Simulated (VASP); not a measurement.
SnSe, 4 atoms in the cell. The cell holds a slab with vacuum, 4 atoms: a = 4.285 Å, b = 4.285 Å, c = 10.991 Å, α = 90.00°, β = 90.00°, γ = 90.00°.  This cell differs from its parent crystal: all Sn atoms moved +0.037 Å, as atom 1 towards its neighbour atom 3 (Se) at 2.680 Å.

| Item | Value |
| --- | --- |
| Program | VASP 6.6.1 |
| Task | single point |
| Functional | r2SCAN |
| Potentials or basis | VASP PAW PBE potentials, release 64 (Sn_d, Se) |
| Cutoff | 520 eV |
| k mesh | 6 × 6 × 4 |
| Occupations | gaussian, width 0.05 eV |
| Spin | no spin polarisation |
| Dipole correction | no |
| Further INCAR settings | ALGO = Normal; EDIFF = 1e-07; NBANDS = 28 |

Potentials or basis: VASP PAW PBE potentials, release 64 (Sn_d, Se).

Run with:

```bash
$ cat potpaw_PBE.64/Sn_d/POTCAR potpaw_PBE.64/Se/POTCAR > POTCAR
$ cp INCAR.step1 INCAR
$ mpirun -np 1 vasp_std > vasp.out
$ cp INCAR.step2 INCAR
$ mpirun -np 1 vasp_std > vasp.out
```

Hardware: 1 thread of Intel(R) Xeon(R) Platinum 8559C (Emerald Rapids) (shared host).

Estimate the wall time of this run.

It took 5.7 min on 1 thread of Intel(R) Xeon(R) Platinum 8559C (Emerald Rapids), on a shared host, peak memory 0.4 GiB. Counts: k points 30.
